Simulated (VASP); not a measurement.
Here is a VASP 6.6.1 calculation.

The input POSCAR:

```
Si12N16F
1.0
    7.6639217100      0.0000000000      0.0000000000
   -3.8319608600      6.6371509000      0.0000000000
    0.0000000000      0.0000000000      5.8525451500
Si N F
12 16 1
Direct
    0.2259765300      0.8245363700      0.3708268900
    0.4013254900      0.2278672400      0.1206059400
    0.8228282600      0.5951339900      0.1214276900
    0.1731889100      0.4052031400      0.3708158800
    0.5921724700      0.7697363600      0.3708670400
    0.7688063300      0.1819594200      0.1198656000
    0.2344296300      0.8203392000      0.8708446100
    0.4013098400      0.2278612500      0.6210325700
    0.8228904600      0.5952095100      0.6202510600
    0.1832396900      0.4149961700      0.8708305900
    0.6360229900      0.7999074800      0.8709215700
    0.7687831000      0.1819663700      0.6217099700
    0.3304386500      0.6680937600      0.3708835600
    0.6629806300      0.3360235100      0.1296172500
    0.9646054500      0.6712966500      0.3708176400
    0.2907972200      0.9643472400      0.1211714000
    0.6618603000      0.6954390900      0.1267316100
    0.3210997100      0.2897683100      0.3708152800
    0.0341005500      0.3342258600      0.1191341100
    0.7094649700      0.0371281900      0.3707871200
    0.3488387000      0.6738982700      0.8708363500
    0.6629876000      0.3360835200      0.6119976800
    0.9667228000      0.6486121800      0.8708459100
    0.2907492600      0.9643529800      0.6204917200
    0.6621898600      0.6958173400      0.6150459700
    0.3326801000      0.2986461000      0.8708124400
    0.0340788100      0.3341428700      0.6225088000
    0.6666426300      0.0472606900      0.8707714900
   -0.0868546100     -0.0491717400     -0.1286323300
```

File INCAR.step1:

```
SYSTEM = Si12N16F
PREC     = Accurate       ! precision mode
ENCUT    = 580            ! plane-wave cutoff, eV
EDIFF    = 1E-5           ! SCF threshold, eV
ISMEAR   = -1             ! smearing method
SIGMA    = 0.01           ! smearing width, eV
LREAL    = .False.        ! projectors in reciprocal space
LASPH    = .True.         ! aspherical terms in the spheres
NELM     = 120            ! most SCF steps
ALGO     = Normal         ! electronic algorithm
ISIF     = 2              ! what is computed and relaxed
LWAVE    = .True.         ! write WAVECAR
LCHARG   = .False.        ! write CHGCAR
GGA      = PE             ! functional
NELECT   = 136.0        
NBANDS   = 88             ! bands
GGA_COMPAT= .False.
```

INCAR.step2

```
SYSTEM = Si12N16F
PREC     = Accurate       ! precision mode
ENCUT    = 580            ! plane-wave cutoff, eV
EDIFF    = 1E-6           ! SCF threshold, eV
ISMEAR   = -1             ! smearing method
SIGMA    = 0.01           ! smearing width, eV
LREAL    = .False.        ! projectors in reciprocal space
LASPH    = .True.         ! aspherical terms in the spheres
NELM     = 120            ! most SCF steps
ALGO     = Normal         ! electronic algorithm
ISIF     = 2              ! what is computed and relaxed
LWAVE    = .False.        ! write WAVECAR
LCHARG   = .False.        ! write CHGCAR
METAGGA  = R2SCAN         ! meta-GGA
LHFCALC  = .True.         ! exact exchange
AEXX     = 0.1            ! exact-exchange fraction
LMIXTAU  = .True.       
PRECFOCK = Fast         
ISTART   = 1            
NELECT   = 136.0        
NBANDS   = 88             ! bands
GGA_COMPAT= .False.
```

The input KPOINTS:

```
Automatic mesh
0
Gamma
  1 1 1
  0 0 0
```

Potentials or basis: VASP PAW PBE potentials, release 64 (Si, N, F).

Run with:

```console
$ cat potpaw_PBE.64/Si/POTCAR potpaw_PBE.64/N/POTCAR potpaw_PBE.64/F/POTCAR > POTCAR
$ cp INCAR.step1 INCAR
$ mpirun -np 1 vasp_gam > vasp.out
$ cp INCAR.step2 INCAR
$ mpirun -np 1 vasp_gam > vasp.out
```

(1) What does it give for the largest force?

## Answers

(1) 0.383 eV/Å.

Caveat: the k points lie up to 1.07 Å⁻¹ apart, too coarse for converged energies, forces and pressures; the cell carries a net charge on a neutralising background, which shifts energy and pressure; the PAW data sets were made with another functional, which shifts forces and pressure a little.

The r2SCANh single point behind this (29 atoms in its input) took 9.5 min of wall time on one MPI rank of Intel Xeon (Emerald Rapids). The host was shared with other jobs.
